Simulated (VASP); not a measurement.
# LaTi7O15 (a cell with a defect) in VASP: notebook

LaTi7O15 (a cell with a defect) is run at these levels: PBE, PBE0; tasks: single point.

Everything below comes from runs of VASP 6.6.1. Logs are shortened: lines on timing, memory, paths and dates and some standing lists are left out, and cuts for length are marked.

## (1) The cell of the first run

The cell holds a defect, 23 atoms: a = 6.567 Å, b = 6.567 Å, c = 5.927 Å, α = 90.00°, β = 90.00°, γ = 90.00°.

## (2) Single point, PBE, collinear spin

Input file INCAR:

```
PREC = Accurate ; ENCUT = 520
EDIFF = 1E-6 ; ISMEAR = -1
SIGMA = 0.01 ; LREAL = False
LASPH = True ; NELM = 200
ALGO = Normal ; ISIF = 2
LWAVE = False ; LCHARG = False
ISPIN = 2 ; MAGMOM = 0 0.28 0.02 0 0.31 0.06 0.01 0 0 0 0 0 -0.01 0.02 0 0 0 0 -0.01 0 0 -0.01 0
LORBIT = 11 ; NUPDOWN = 1.0
LMAXMIX = 6 ; GGA = PE
NBANDS = 114 ; GGA_COMPAT = False
```

Input file KPOINTS:

```
Automatic mesh
0
Gamma
  1 1 1
```

Input file POSCAR:

```
LaTi7O15
1.0
    4.6435389800      4.6435389800      0.0000000000
   -4.6435389800      4.6435389800      0.0000000000
    0.0000000000      0.0000000000      5.9273749100
Ti La O
7 1 15
Direct
   -0.0677043893      0.4751860837      0.0502737763
    0.5158531978      0.0880041334     -0.0005153168
   -0.0172735002     -0.0129940899      0.3021950624
    0.0438560908      0.4821784768      0.5453982399
    0.4967644817     -0.0047835856      0.5235015863
    0.0086229391     -0.0263697340      0.8041221752
    0.5404863715      0.4609215341      0.6502062167
    0.4131448234      0.6484924566      0.1465626622
    0.1612769854      0.4512095868      0.2522551520
    0.6982267454     -0.0418153647      0.2329022309
   -0.0343116452      0.1822796200      0.0027818413
    0.0282265448      0.7661060644      0.0031061777
    0.5479006702      0.3567199788     -0.0396239043
    0.3050507736     -0.0072148077      0.2285678859
    0.7758821779      0.5274976475      0.2736107742
    0.2388993793      0.4794124916      0.7526188750
    0.6982536947     -0.0244901955      0.7682897888
   -0.0183754157      0.1854470063      0.5085498577
    0.4853732710      0.7088370818      0.5321203908
    0.0343203429      0.7840506575      0.5013421149
    0.5239154195      0.2741313422      0.4487536791
    0.2999125927      0.0250828046      0.7728862983
    0.8153251645      0.5162241629      0.7406753704
```

Potentials or basis: VASP PAW PBE potentials, release 64 (Ti_sv, La, O).

Run with:

```sh
> cat potpaw_PBE.64/Ti_sv/POTCAR potpaw_PBE.64/La/POTCAR potpaw_PBE.64/O/POTCAR > POTCAR
> mpirun -np 1 vasp_gam > vasp.out
```

OUTCAR:

```text
PREC = Accurate
   ENCUT = 520
   EDIFF = 1E-6
   ISMEAR = -1
   LREAL = False
   LASPH = True
   NELM = 200
   ISIF = 2
   ISPIN = 2
   LORBIT = 11
   NUPDOWN = 1.0
   GGA = PE

 ion  position               nearest neighbor table
   1  0.932  0.475  0.050-  15 1.71   9 1.93  11 1.96  23 2.01  12 2.03
   2  0.516  0.088  0.999-  13 1.79  17 1.96  22 2.00  10 2.02  14 2.04   5 2.89   8 3.09
   3  0.983  0.987  0.302-  18 1.79  20 1.81  10 1.92  14 2.16  11 2.19  12 2.31
   4  0.044  0.482  0.545-  16 1.77  23 1.91   9 1.91  20 2.00  18 2.00  15 2.40
   5  0.497  0.995  0.524-  19 1.88  21 1.89  17 1.97  22 1.97  14 2.15  10 2.19   2 2.89   8 3.24

   6  0.009  0.974  0.804-  12 1.81  11 1.83  22 1.95  17 2.05  20 2.19  18 2.24
   7  0.540  0.461  0.650-  21 1.72  19 1.81  23 1.92  13 1.96  16 2.08   8 3.30
   8  0.413  0.648  0.147-   9 2.19  19 2.37  13 2.38  14 2.42  15 2.62  12 2.78  10 2.81   2 3.09
                             5 3.24   7 3.30
   9  0.161  0.451  0.252-   4 1.91   1 1.93   8 2.19
  10  0.698  0.958  0.233-   3 1.92   2 2.02   5 2.19   8 2.81
  11  0.966  0.182  0.003-   6 1.83   1 1.96   3 2.19
  12  0.028  0.766  0.003-   6 1.81   1 2.03   3 2.31   8 2.78
  13  0.548  0.357  0.960-   2 1.79   7 1.96   8 2.38
  14  0.305  0.993  0.229-   2 2.04   5 2.15   3 2.16   8 2.42
  15  0.776  0.527  0.274-   1 1.71   4 2.40   8 2.62
  16  0.239  0.479  0.753-   4 1.77   7 2.08
  17  0.698  0.976  0.768-   2 1.96   5 1.97   6 2.05
  18  0.982  0.185  0.509-   3 1.79   4 2.00   6 2.24
  19  0.485  0.709  0.532-   7 1.81   5 1.88   8 2.37
  20  0.034  0.784  0.501-   3 1.81   4 2.00   6 2.19
  21  0.524  0.274  0.449-   7 1.72   5 1.89
  22  0.300  0.025  0.773-   6 1.95   5 1.97   2 2.00
  23  0.815  0.516  0.741-   4 1.91   7 1.92   1 2.01

  LATTYP: Found a simple tetragonal cell.
 ALAT       =     6.5669558029
 C/A-ratio  =     0.9026061828

  Lattice vectors:

 A1 = (   4.6435389800,   4.6435389800,   0.0000000000)
 A2 = (  -4.6435389800,   4.6435389800,   0.0000000000)
 A3 = (   0.0000000000,   0.0000000000,   5.9273749100)

Analysis of symmetry for initial positions (statically):
=====================================================================
 Subroutine PRICEL returns:
 Original cell was already a primitive cell.

 Routine SETGRP: Setting up the symmetry group for a
 simple tetragonal supercell.

 Subroutine GETGRP returns: Found  1 space group operations
 (whereof  1 operations were pure point group operations)
 out of a pool of 16 trial point group operations.

The static configuration has the point symmetry C_1 .

Analysis of symmetry for dynamics (positions and initial velocities):
=====================================================================
 Subroutine PRICEL returns:
 Original cell was already a primitive cell.

 Routine SETGRP: Setting up the symmetry group for a
 simple tetragonal supercell.

 Subroutine GETGRP returns: Found  1 space group operations
 (whereof  1 operations were pure point group operations)
 out of a pool of 16 trial point group operations.

The dynamic configuration has the point symmetry C_1 .

Analysis of structural, dynamic, and magnetic symmetry:
=====================================================================
 Subroutine PRICEL returns:
 Original cell was already a primitive cell.

 Routine SETGRP: Setting up the symmetry group for a
 simple tetragonal supercell.

 Subroutine GETGRP returns: Found  1 space group operations
 (whereof  1 operations were pure point group operations)
 out of a pool of 16 trial point group operations.

The overall configuration has the point symmetry C_1 .

 Subroutine INISYM returns: Found  1 space group operations
 (whereof  1 operations are pure point group operations),
 and found     1 'primitive' translations

----------------------------------------------------------------------------------------

                                     Primitive cell

  volume of cell :     255.6175

  direct lattice vectors                    reciprocal lattice vectors
[... 83 lines left out ...]

 Following reciprocal coordinates:
            Coordinates               Weight
  0.000000  0.000000  0.000000      1.000000
   k-points           NKPTS =      1   k-points in BZ     NKDIM =      1   number of bands    NBANDS=    114
   number of dos      NEDOS =    301   number of ions     NIONS =     23
   total plane-waves  NPLWV = 120000
   dimension x,y,z NGX =    50 NGY =   50 NGZ =   48
   dimension x,y,z NGXF=   100 NGYF=  100 NGZF=   96
   ions per type =               7   1  15
   NGX,Y,Z   is equivalent  to a cutoff of  12.66, 12.66, 13.46 a.u.
   NGXF,Y,Z  is equivalent  to a cutoff of  25.32, 25.32, 26.93 a.u.
 SYSTEM =  unknown system
   PREC   = accura    normal or accurate (medium, high low for compatibility)
   ISTART =      0    job   : 0-new  1-cont  2-samecut
   ICHARG =      2    charge: 1-file 2-atom 10-const
   ISPIN  =      2    spin polarized calculation?
   LNONCOLLINEAR =      F non collinear calculations
   LSORBIT =      F    spin-orbit coupling
   LASPH  =      T    aspherical Exc in radial PAW
   ENCUT  =  520.0 eV  38.22 Ry    6.18 a.u.  12.21 12.21 11.02*2*pi/ulx,y,z
   NELM   =    200;   NELMIN=  2; NELMDL= -5     # of ELM steps
   EDIFF  = 0.1E-05   stopping-criterion for ELM
   LREAL  =      F    real-space projection
[... 7 lines left out ...]
   TEBEG  =    0.0;   TEEND  =   0.0 temperature during run
   PSTRESS=    0.0 pullay stress
   NELECT =     185.0000    total number of electrons
   NUPDOWN=       1.0000    fix difference up-down
   EMIN   =  10.00;   EMAX   =-10.00  energy-range for DOS
   EFERMI =   0.00;   METHOD = LEGACY
   ISMEAR =    -1;   SIGMA  =   0.01  broadening in eV -4-tet -1-fermi 0-gaus
   EFERMI_NEDOS =   21; number of points for ismear=-14 and -15
   IALGO  =     38    algorithm
   IMIX   =      4    mixing-type and parameters
     AMIX     =   0.40;   BMIX     =  1.00
     AMIX_MAG =   1.60;   BMIX_MAG =  1.00
  volume/ion in A,a.u.               =      11.11        75.00
  Fermi-wavevector in a.u.,A,eV,Ry     =   1.469835  2.777585 29.394224  2.160415
  Thomas-Fermi vector in A             =   2.585164
   LORBIT       =     11    0 simple, 1 ext, 2 COOP (PROOUT), +10 PAW based schemes
   GGA     = PE    functional components
   LHFCALC =     F    Hartree Fock is set to
   AEXX    =    0.0000 exact exchange contribution
   IVDW    =     0    specifies the selected vdW correction
   LEPSILON=     F    determine dielectric tensor
   LRPA    =     F    only Hartree local field effects (RPA)
 spin polarized calculation
  energy-cutoff  :      520.00
  volume of cell :      255.62
 maximum number of plane-waves:      3432
 NGX is ok and might be reduce to    50
   NGX = 25   NGY = 25   NGZ = 23

 number of electron     184.9999996 magnetization       1.0000168

 Free energy of the ion-electron system (eV)
  ---------------------------------------------------
  ext. energy  EPLUGINS =         0.00000000
  ---------------------------------------------------
  free energy    TOTEN  =      -200.97521953 eV

  energy without entropy =     -200.97521953  energy(sigma->0) =     -200.97521953

 E-fermi :   5.2092     XC(G=0): -11.2386

 val. band max:        7.4335504226   @ k =   0.0000   0.0000   0.0000
 cond. band min:       7.7883635096   @ k =   0.0000   0.0000   0.0000
 fundamental gap:      0.3548130870
 Fermi energy:         7.6109672666

 spin component 1

 k-point     1 :       0.0000    0.0000    0.0000
  band No.  band energies     occupation
      1     -51.4711      1.00000
      2     -51.3558      1.00000
      3     -51.3361      1.00000
      4     -51.1079      1.00000
      5     -51.0773      1.00000
      6     -50.9417      1.00000
[... 96 lines left out ...]
    103       8.7206      0.00000
    104       8.7310      0.00000
 Fermi energy:         5.2091638450

 spin component 2

 k-point     1 :       0.0000    0.0000    0.0000
  band No.  band energies     occupation
      1     -51.3887      1.00000
      2     -51.3333      1.00000
      3     -51.3284      1.00000
      4     -51.0997      1.00000
      5     -51.0761      1.00000
      6     -50.5631      1.00000
[... 96 lines left out ...]
    103       8.7445      0.00000
    104       8.8337      0.00000
 [bands above 104 left out]

------------------------ aborting loop because EDIFF is reached ----------------------------------------

  FORCE on cell =-STRESS in cart. coord.  units (eV):
  Direction    XX          YY          ZZ          XY          YZ          ZX
  --------------------------------------------------------------------------------------
  -------------------------------------------------------------------------------------
  Total        9.0468277     20.3467143     12.6561733     -7.4335982     -1.7422623     -3.0175330
  in kB       56.7043421    127.5305657     79.3272520    -46.5928291    -10.9202741    -18.9135052
  external PRESSURE =      87.8540532 kB  Pullay stress =       0.0000000 kB

 VOLUME and BASIS-vectors are now :
 -----------------------------------------------------------------------------
  energy-cutoff  :      520.00
  volume of cell :      255.62
      direct lattice vectors                 reciprocal lattice vectors
     4.643538980  4.643538980  0.000000000     0.107676495  0.107676495  0.000000000
    -4.643538980  4.643538980  0.000000000    -0.107676495  0.107676495  0.000000000
     0.000000000  0.000000000  5.927374910     0.000000000  0.000000000  0.168708748

 POSITION                                       TOTAL-FORCE (eV/Angst)
 -----------------------------------------------------------------------------------
      2.12261      6.53570      0.29799         0.086151      0.046114     -0.129832
      1.98673      2.80404      5.92432         0.030086     -0.021406      0.033055
     -0.01987      9.14653      1.79122         0.024999      0.022657     -0.110968
     -2.03537      2.44266      3.23278        -0.038901     -0.046834     -0.061533
     -2.31458      6.92807      3.10299        -0.004090     -0.013451     -0.032398
     -4.48105      4.56113      4.76633        -0.011399     -0.015758     -0.107917
[... 15 lines left out ...]
      1.27618      1.50913      4.58119        -0.008400     -0.005110      0.005543
      1.38889      6.18310      4.39026        -0.023957     -0.006064      0.009002
 -----------------------------------------------------------------------------------
    total drift:                               -0.000060     -0.000239      0.002724

  FREE ENERGIE OF THE ION-ELECTRON SYSTEM (eV)
  ---------------------------------------------------
  free  energy   TOTEN  =      -200.9752195341 eV

  energy  without entropy=     -200.9752195267  energy(sigma->0) =     -200.97521953

 total charge

# of ion       s       p       d       f       tot
--------------------------------------------------
    1        2.227   6.278   1.936   0.000  10.442
    2        2.206   6.234   1.928   0.000  10.368
    3        2.213   6.279   1.850   0.000  10.342
    4        2.231   6.290   1.850   0.000  10.371
    5        2.197   6.261   1.843   0.000  10.301
    6        2.212   6.278   1.818   0.000  10.308
[... 15 lines left out ...]
   22        1.564   3.498   0.000   0.000   5.062
   23        1.571   3.531   0.000   0.000   5.102
--------------------------------------------------
tot         41.150 102.081  13.925   0.270 157.426

 magnetization (x)

# of ion       s       p       d       f       tot
--------------------------------------------------
    1        0.000  -0.000   0.001   0.000   0.001
    2        0.004   0.003   0.367   0.000   0.374
    3        0.001   0.000   0.022   0.000   0.023
    4        0.000   0.000   0.003   0.000   0.004
    5        0.005   0.005   0.384   0.000   0.394
    6        0.004   0.001   0.080   0.000   0.085
[... 15 lines left out ...]
   22       -0.001  -0.011   0.000   0.000  -0.011
   23       -0.000  -0.001   0.000   0.000  -0.001
--------------------------------------------------
tot          0.013  -0.020   0.864   0.002   0.859
```

Run time: 2 min. Hardware: 1 thread of Intel Xeon (Emerald Rapids), shared host; peak memory 0.43 GiB.

Results:

```
Free energy                                           : -200.9752 eV
Pressure                                              : 8.8 GPa
Largest force                                         : 0.191 eV/Å
Net moment                                            : 1.00 μB per cell
Site moments                                          : Ti +0.00, +0.37, +0.02, +0.39, +0.09, +0.01 (each value once); La +0.00; O +0.00, -0.00, -0.01, +0.02 (each value once) μB
Valence electrons inside the program's atomic spheres : Ti 10.44, 10.37, 10.34, 10.30, 10.31, 10.57 (each value once); La 8.67; O 5.10, 5.05, 5.07, 5.04, 5.03, 5.06, 5.12, 5.08 (each value once)
```

Forces on the atoms (eV/Å):
```
Ti   0.086  0.046 -0.130
Ti   0.030 -0.021  0.033
Ti   0.025  0.023 -0.111
Ti  -0.039 -0.047 -0.062
Ti  -0.004 -0.013 -0.032
Ti  -0.011 -0.016 -0.108
Ti  -0.037  0.057  0.107
La   0.013 -0.020  0.000
O    0.041  0.059 -0.020
O   -0.007 -0.039 -0.008
O   -0.036  0.018  0.046
O    0.048 -0.024  0.063
O   -0.058  0.053  0.030
O   -0.001 -0.028  0.008
O   -0.113 -0.059  0.142
O    0.045  0.050  0.082
O    0.032  0.016 -0.001
O   -0.043  0.031  0.066
O   -0.026 -0.002 -0.049
O    0.046 -0.021  0.053
O    0.042 -0.052 -0.123
O   -0.008 -0.005  0.006
O   -0.024 -0.006  0.009
```

Caveat: the k points lie up to 1.06 Å⁻¹ apart, too coarse for converged energies, forces and pressures; spin-orbit coupling is left out, which moves the levels of the heavy elements; the total moment is fixed, so each spin has its own Fermi level and the state may be an excited one.

(Continued in part 2 of 3.)
